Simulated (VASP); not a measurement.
# AlSi11N15 (a cell with a defect) in VASP: further runs, part 2 of 2

VASP 6.6.1.

### 4 Single point, PBE

INCAR

```
SYSTEM = AlSi11N15
  PREC = Accurate
  ENCUT = 520
  EDIFF = 1E-6
  ISMEAR = -1
  SIGMA = 0.01
  LREAL = .False.
  LASPH = .True.
  NELM = 120
  ALGO = Normal
  ISIF = 2
  LWAVE = .False.
  LCHARG = .False.
  GGA = PE
  NBANDS = 80
  GGA_COMPAT = .False.
```

KPOINTS

```
regular mesh
0
Gamma
  1 1 1
  0 0 0
```

POSCAR

```
AlSi11N15
1.0
    7.6633883300      0.0000000000      0.0000000000
   -3.8316941700      6.6366889800      0.0000000000
    0.0000000000      0.0000000000      5.8522780000
Si N Al
11 15 1
Direct
    0.2493097093      0.8427337814      0.3827702648
    0.3913771377      0.2324360844      0.1244503422
    0.8328110540      0.5943171379      0.1243847268
    0.1675468365      0.4108904317      0.3733935743
    0.5916112769      0.7570345718      0.3733660636
    0.7721585578      0.1694242420      0.1244457287
    0.2494276759      0.8428507072      0.8659916703
    0.8297118257      0.5847347995      0.6244148005
    0.1675911188      0.4110011797      0.8754649044
    0.5916569039      0.7570222162      0.8754708850
    0.7595583825      0.1622623877      0.6244831500
    0.3348365320      0.6712410380      0.3771474971
    0.6610234409      0.3268236626      0.1244930607
    0.9744575789      0.6774287621      0.3814002001
    0.2886529372      0.9683449110      0.1244165093
    0.6681284008      0.6926407149      0.1244363306
    0.3180549565      0.3021646797      0.3662895030
    0.0259651354      0.3509496990      0.1244173636
    0.7199654758      0.0257437105      0.3733711898
    0.3349028694      0.6713303898      0.8716084574
    0.9744956908      0.6774522678      0.8673935175
    0.3862188547      1.0101059459      0.6245171538
    0.6535399906      0.6722245104      0.6243966879
    0.3182688437      0.3024580489      0.8826472358
    0.0218505185      0.3352052517      0.6244506840
    0.7201458553      0.0257336151      0.8755498286
    0.4343599449      0.2773196101      0.6244491461
```

On the command line:

```bash
> cat potpaw_PBE.64/Si/POTCAR potpaw_PBE.64/N/POTCAR potpaw_PBE.64/Al/POTCAR > POTCAR
> mpirun -np 1 vasp_gam > vasp.out
```

Wall time 55 s (1 thread of Intel Xeon 8481C, shared host); peak memory 0.4 GiB.

The run converged. Its results:

* Free energy: -210.9982 eV
* Pressure: -2.6 GPa
* Largest force: 2.609 eV/Å

Forces in eV/Å, atoms in the order of the input:
```
Si   0.119  0.093 -0.092
Si   0.048  0.052 -0.002
Si   0.083  0.252  0.002
Si   0.153  0.044  0.011
Si   0.004  0.076  0.066
Si  -0.026  0.130  0.001
Si   0.113  0.083  0.103
Si  -0.018 -0.193 -0.001
Si   0.155  0.042 -0.010
Si   0.001  0.076 -0.066
Si   0.046  0.380 -0.002
N    0.041  0.003 -0.050
N    0.009  0.137 -0.002
N    0.093  0.145  0.042
N    0.066  0.081 -0.001
N    0.063  0.259  0.000
N    0.193  0.064  0.047
N    0.181 -0.081  0.002
N   -0.361  0.187  0.074
N    0.040  0.001  0.053
N    0.091  0.144 -0.040
N   -1.558 -2.093 -0.012
N    0.075  0.265  0.000
N    0.196  0.058 -0.047
N    0.226  0.052 -0.002
N   -0.367  0.187 -0.076
Al   0.333 -0.447  0.001
```

Stress tensor (GPa, compression positive):
```
-6.22 -2.52  0.00
-2.52 -8.63 -0.01
 0.00 -0.01  6.97
```

Levels at points of the mesh, in eV from the Fermi level:
| k point | band 57 | band 58 | band 59 | band 60 | band 61 | band 62 | band 63 | band 64 | band 65 | band 66 |
| --- | --- | --- | --- | --- | --- | --- | --- | --- | --- | --- |
| (0.00, 0.00, 0.00) | -1.19 | -1.13 | -0.85 | -0.34 | -0.32 | 2.56 | 3.73 | 4.08 | 4.27 | 4.45 |

Caveat: the k points lie up to 1.07 Å⁻¹ apart, too coarse for converged energies, forces and pressures.

### 5 Single point, PBE

INCAR

```
SYSTEM = AlSi11N15
PREC     = Accurate       ! precision mode
ENCUT    = 520            ! plane-wave cutoff, eV
EDIFF    = 1E-6           ! SCF threshold, eV
ISMEAR   = -1             ! smearing method
SIGMA    = 0.01           ! smearing width, eV
LREAL    = .FALSE.        ! projectors in reciprocal space
LASPH    = .TRUE.         ! aspherical terms in the spheres
NELM     = 120            ! most SCF steps
ALGO     = Normal         ! electronic algorithm
ISIF     = 2              ! what is computed and relaxed
LWAVE    = .FALSE.        ! write WAVECAR
LCHARG   = .FALSE.        ! write CHGCAR
GGA      = PE             ! functional
NBANDS   = 80             ! bands
GGA_COMPAT= .FALSE.
```

KPOINTS

```
regular mesh
0
G
  1 1 1
  0 0 0
```

POSCAR

```
AlSi11N15
1.0
    7.6633883300      0.0000000000      0.0000000000
   -3.8316941700      6.6366889800      0.0000000000
    0.0000000000      0.0000000000      5.8522780000
Si N Al
11 15 1
Direct
    0.2269347812      0.8209625336      0.3766866509
    0.3970233458      0.2256153640      0.1245333868
    0.8213834296      0.5944470220      0.1245371460
    0.1799303732      0.4059539340      0.3724019946
    0.5949024646      0.7721726927      0.3754896811
    0.7733203158      0.1785009066      0.1245508159
    0.2269160644      0.8209587667      0.8723661111
    0.8197783343      0.5837954757      0.6245279189
    0.1799315397      0.4059596597      0.8766977577
    0.5949025147      0.7721861030      0.8735852945
    0.7742630433      0.1849945061      0.6245432975
    0.3348312054      0.6673161893      0.3723119442
    0.6624097757      0.3307790988      0.1245065597
    0.9606799579      0.6586837221      0.3766191558
    0.2849398196      0.9603463443      0.1245200587
    0.6814833908      0.7190719671      0.1245383422
    0.3368607338      0.3055336789      0.3675290203
    0.0337865224      0.3305256592      0.1245583344
    0.7026477221      0.0395068988      0.3788422218
    0.3348257385      0.6673261341      0.8767760178
    0.9606715801      0.6586531346      0.8724530858
    0.2934531054      0.9559236570      0.6245277480
    0.6719086048      0.7013290835      0.6245415888
    0.3368413011      0.3055211727      0.8815408291
    0.0362894682      0.3307994403      0.6245388548
    0.7026565378      0.0395138300      0.8702536004
    0.4127961527      0.2320966079      0.6245397092
```

Potentials or basis: VASP PAW PBE potentials, release 64 (Si, N, Al).

On the command line:

```bash
> cat potpaw_PBE.64/Si/POTCAR potpaw_PBE.64/N/POTCAR potpaw_PBE.64/Al/POTCAR > POTCAR
> mpirun -np 1 vasp_gam > vasp.out
```

OUTCAR:

```text
SYSTEM = AlSi11N15
   PREC = Accurate
   ENCUT = 520
   EDIFF = 1E-6
   ISMEAR = -1
   LREAL = .FALSE.
   LASPH = .TRUE.
   NELM = 120
   ISIF = 2
   GGA = PE

 ion  position               nearest neighbor table
   1  0.227  0.821  0.377-  22 1.70  15 1.74  12 1.74  14 1.78   7 2.90   7 2.95   4 3.02   5 3.02
                             2 3.07   3 3.07   8 3.08  27 3.09
   2  0.397  0.226  0.125-  17 1.70  24 1.70  15 1.77  13 1.77  27 2.93  27 2.93   9 3.01   4 3.01
                             3 3.06   1 3.07   7 3.07   6 3.08
   3  0.821  0.594  0.125-  21 1.74  14 1.74  16 1.76  13 1.76   8 2.93   8 2.93   6 3.02   2 3.06
                             5 3.06  10 3.06   7 3.07   1 3.07
   4  0.180  0.406  0.372-  17 1.72  12 1.74  18 1.74  25 1.76   9 2.90   9 2.95   5 3.01   2 3.01
                             1 3.02   6 3.07  11 3.07  27 3.08
   5  0.595  0.772  0.375-  12 1.74  16 1.74  23 1.76  19 1.79  10 2.91  10 2.94   4 3.01   1 3.02
                             3 3.06   6 3.08   8 3.11  11 3.11
   6  0.773  0.179  0.125-  18 1.74  19 1.75  26 1.75  13 1.75  11 2.93  11 2.93   3 3.02   4 3.07
                             9 3.07  10 3.08   5 3.08   2 3.08
   7  0.227  0.821  0.872-  22 1.70  15 1.74  20 1.74  21 1.78   1 2.90   1 2.95   9 3.02  10 3.02
                             2 3.07   3 3.07   8 3.08  27 3.09
   8  0.820  0.584  0.625-  14 1.73  21 1.73  23 1.77  11 2.90   3 2.93   3 2.93  27 2.93   7 3.08
                             1 3.08   5 3.11  10 3.11
   9  0.180  0.406  0.877-  24 1.72  20 1.74  18 1.75  25 1.76   4 2.90   4 2.95  10 3.01   2 3.01
[... 8 lines left out ...]
  15  0.285  0.960  0.125-   7 1.74   1 1.74   2 1.77
  16  0.681  0.719  0.125-   5 1.74  10 1.74   3 1.76
  17  0.337  0.306  0.368-   2 1.70   4 1.72  27 1.80
  18  0.034  0.331  0.125-   6 1.74   4 1.74   9 1.75
  19  0.703  0.040  0.379-  11 1.73   6 1.75   5 1.79
  20  0.335  0.667  0.877-  10 1.74   9 1.74   7 1.74
  21  0.961  0.659  0.872-   8 1.73   3 1.74   7 1.78
  22  0.293  0.956  0.625-   7 1.70   1 1.70  27 1.84
  23  0.672  0.701  0.625-   5 1.76  10 1.76   8 1.77
  24  0.337  0.306  0.882-   2 1.70   9 1.72  27 1.80
  25  0.036  0.331  0.625-  11 1.74   4 1.76   9 1.76
  26  0.703  0.040  0.870-  11 1.73   6 1.75  10 1.79
  27  0.413  0.232  0.625-  24 1.80  17 1.80  22 1.84   2 2.93   2 2.93   8 2.93  11 2.97   4 3.08
                             9 3.08   7 3.09   1 3.09

  LATTYP: Found a hexagonal cell.
 ALAT       =     7.6633883300
 C/A-ratio  =     0.7636671597

  Lattice vectors:

 A1 = (   7.6633883300,   0.0000000000,   0.0000000000)
 A2 = (  -3.8316941700,   6.6366889800,   0.0000000000)
 A3 = (   0.0000000000,   0.0000000000,   5.8522780000)

Analysis of symmetry for initial positions (statically):
=====================================================================
 Subroutine PRICEL returns:
 Original cell was already a primitive cell.

 Routine SETGRP: Setting up the symmetry group for a
 hexagonal supercell.

 Subroutine GETGRP returns: Found  1 space group operations
 (whereof  1 operations were pure point group operations)
 out of a pool of 24 trial point group operations.

The static configuration has the point symmetry C_1 .

Analysis of symmetry for dynamics (positions and initial velocities):
=====================================================================
 Subroutine PRICEL returns:
 Original cell was already a primitive cell.

 Routine SETGRP: Setting up the symmetry group for a
 hexagonal supercell.

 Subroutine GETGRP returns: Found  1 space group operations
[... 111 lines left out ...]
   k-points           NKPTS =      1   k-points in BZ     NKDIM =      1   number of bands    NBANDS=     80
   number of dos      NEDOS =    301   number of ions     NIONS =     27
   total plane-waves  NPLWV = 172800
   dimension x,y,z NGX =    60 NGY =   60 NGZ =   48
   dimension x,y,z NGXF=   120 NGYF=  120 NGZF=   96
   ions per type =              11  15   1
   NGX,Y,Z   is equivalent  to a cutoff of  13.02, 13.02, 13.64 a.u.
   NGXF,Y,Z  is equivalent  to a cutoff of  26.03, 26.03, 27.27 a.u.
 SYSTEM =  AlSi11N15
   PREC   = accura    normal or accurate (medium, high low for compatibility)
   ISTART =      0    job   : 0-new  1-cont  2-samecut
   ICHARG =      2    charge: 1-file 2-atom 10-const
   ISPIN  =      1    spin polarized calculation?
   LNONCOLLINEAR =      F non collinear calculations
   LSORBIT =      F    spin-orbit coupling
   LASPH  =      T    aspherical Exc in radial PAW
   ENCUT  =  520.0 eV  38.22 Ry    6.18 a.u.  14.25 14.25 10.88*2*pi/ulx,y,z
   NELM   =    120;   NELMIN=  2; NELMDL= -5     # of ELM steps
   EDIFF  = 0.1E-05   stopping-criterion for ELM
   LREAL  =      F    real-space projection
   EDIFFG = 0.1E-04   stopping-criterion for IOM
   NSW    =      0    number of steps for IOM
   IBRION =     -1    ionic relax: 0-MD 1-quasi-New 2-CG
   NFREE  =      0    steps in history (QN), initial steepest desc. (CG)
   ISIF   =      2    stress and relaxation
   ISYM   =      2    0-nonsym 1-usesym 2-fastsym
   POTIM  = 0.5000    time-step for ionic-motion
   TEBEG  =    0.0;   TEEND  =   0.0 temperature during run
   PSTRESS=    0.0 pullay stress
   NELECT =     122.0000    total number of electrons
   NUPDOWN=      -1.0000    fix difference up-down
   EMIN   =  10.00;   EMAX   =-10.00  energy-range for DOS
   EFERMI =   0.00;   METHOD = LEGACY
   ISMEAR =    -1;   SIGMA  =   0.01  broadening in eV -4-tet -1-fermi 0-gaus
   EFERMI_NEDOS =   21; number of points for ismear=-14 and -15
   IALGO  =     38    algorithm
   IMIX   =      4    mixing-type and parameters
     AMIX     =   0.40;   BMIX     =  1.00
     AMIX_MAG =   1.60;   BMIX_MAG =  1.00
  volume/ion in A,a.u.               =      11.02        74.39
  Fermi-wavevector in a.u.,A,eV,Ry     =   1.216081  2.298059 20.121003  1.478852
  Thomas-Fermi vector in A             =   2.351446
   LORBIT       =      0    0 simple, 1 ext, 2 COOP (PROOUT), +10 PAW based schemes
   GGA     = PE    functional components
   LHFCALC =     F    Hartree Fock is set to
   AEXX    =    0.0000 exact exchange contribution
   IVDW    =     0    specifies the selected vdW correction
   LEPSILON=     F    determine dielectric tensor
   LRPA    =     F    only Hartree local field effects (RPA)
 non-spin polarized calculation
  energy-cutoff  :      520.00
  volume of cell :      297.64
 maximum number of plane-waves:      3980
 NGX is ok and might be reduce to    60
   NGX = 29   NGY = 29   NGZ = 21

 number of electron     121.9999999 magnetization

 Free energy of the ion-electron system (eV)
  ---------------------------------------------------
  ext. energy  EPLUGINS =         0.00000000
  ---------------------------------------------------
  free energy    TOTEN  =      -212.15127772 eV

  energy without entropy =     -212.15127772  energy(sigma->0) =     -212.15127772

 E-fermi :   6.4671     XC(G=0): -10.5521

 val. band max:        6.1710120444   @ k =   0.0000   0.0000   0.0000
 cond. band min:       9.1417682292   @ k =   0.0000   0.0000   0.0000
 fundamental gap:      2.9707561848
 Fermi energy:         6.4671213857

 k-point     1 :       0.0000    0.0000    0.0000
  band No.  band energies     occupation
      1     -11.5646      2.00000
      2     -10.3368      2.00000
      3     -10.1184      2.00000
      4      -9.5880      2.00000
      5      -9.4523      2.00000
      6      -9.3183      2.00000
[... 65 lines left out ...]
     72      11.6441      0.00000
     73      12.2286      0.00000
 [bands above 73 left out]

------------------------ aborting loop because EDIFF is reached ----------------------------------------

  FORCE on cell =-STRESS in cart. coord.  units (eV):
  Direction    XX          YY          ZZ          XY          YZ          ZX
  --------------------------------------------------------------------------------------
  -------------------------------------------------------------------------------------
  Total       -7.4701670     -8.7982891     18.8855292     -0.8976332      0.0007030     -0.0003384
  in kB      -40.2108861    -47.3599857    101.6582186     -4.8318366      0.0037843     -0.0018218
  external PRESSURE =       4.6957823 kB  Pullay stress =       0.0000000 kB

 VOLUME and BASIS-vectors are now :
 -----------------------------------------------------------------------------
  energy-cutoff  :      520.00
  volume of cell :      297.64
      direct lattice vectors                 reciprocal lattice vectors
     7.663388330  0.000000000  0.000000000     0.130490582  0.075338772  0.000000000
    -3.831694170  6.636688980  0.000000000     0.000000000  0.150677545  0.000000000
     0.000000000  0.000000000  5.852278000     0.000000000  0.000000000  0.170873632

 POSITION                                       TOTAL-FORCE (eV/Angst)
 -----------------------------------------------------------------------------------
     -1.40659      5.44847      2.20447        -0.012301     -0.005574      0.003505
      2.17806      1.49734      0.72880        -0.003234      0.002737     -0.000194
      4.01684      3.94516      0.72883        -0.004173      0.001881     -0.000397
     -0.17662      2.69419      2.17940         0.004238     -0.003261     -0.002027
      1.60024      5.12467      2.19747         0.010404     -0.006676      0.005747
      5.24229      1.18465      0.72891         0.010956      0.003008     -0.000589
[... 19 lines left out ...]
      5.23332      0.26224      5.09297         0.001982     -0.007515      0.006820
      2.27409      1.54035      3.65498        -0.011325      0.007820     -0.000505
 -----------------------------------------------------------------------------------
    total drift:                                0.000271      0.000041     -0.000135

  FREE ENERGIE OF THE ION-ELECTRON SYSTEM (eV)
  ---------------------------------------------------
  free  energy   TOTEN  =      -212.1512777177 eV

  energy  without entropy=     -212.1512777177  energy(sigma->0) =     -212.15127772
```

Run time: 66 s. Hardware: 1 thread of Intel Xeon (Emerald Rapids), shared host; peak memory 0.39 GiB.

Results:

```yaml
Free_energy: -212.1513 eV
Pressure: 0.5 GPa
Largest_force: 0.027 eV/Å
```

Forces on the atoms (eV/Å):
```
Si  -0.012 -0.006  0.004
Si  -0.003  0.003  0.000
Si  -0.004  0.002  0.000
Si   0.004 -0.003 -0.002
Si   0.010 -0.007  0.006
Si   0.011  0.003 -0.001
Si  -0.011 -0.006 -0.004
Si  -0.012  0.003  0.001
Si   0.003 -0.004  0.001
Si   0.011 -0.008 -0.005
Si   0.002 -0.020  0.000
N   -0.004 -0.002 -0.005
N   -0.006 -0.002  0.001
N    0.011  0.013 -0.010
N    0.008 -0.002  0.002
N   -0.010  0.002 -0.001
N   -0.005 -0.001  0.000
N    0.006  0.005 -0.002
N    0.002 -0.008 -0.008
N   -0.003 -0.003  0.004
N    0.011  0.014  0.008
N    0.006  0.000  0.000
N   -0.022  0.016  0.000
N   -0.005 -0.001  0.001
N    0.023  0.011  0.002
N    0.002 -0.008  0.007
Al  -0.011  0.008 -0.001
```

Levels at points of the mesh, in eV from the Fermi level:
```tsv
k point	band 59	band 60	band 61	band 62	band 63	band 64
(0.00, 0.00, 0.00)	-0.87	-0.30	-0.30	2.67	3.58	4.17
```

Caveat: the k points lie up to 1.07 Å⁻¹ apart, too coarse for converged energies, forces and pressures.

### 6 The runs side by side

| cell | pressure (GPa) | largest force (eV/Å) |
| --- | --- | --- |
| as given, atomic positions A | 2.2 | 0.03 |
| as given, atomic positions B | 0.5 | 0.03 |
| as given, atomic positions C | -2.6 | 2.61 |

Alike in all rows: task single point; level PBE; potentials or basis VASP PAW PBE potentials, release 64 (Si, N, Al); no spin polarisation; k mesh 1 × 1 × 1; cutoff (eV) 520; smearing fermi-dirac 0.01 eV.

Caveats: all runs use coarse meshes.

Total energies depend on the potentials used, so only differences within one code and one set of settings carry meaning.
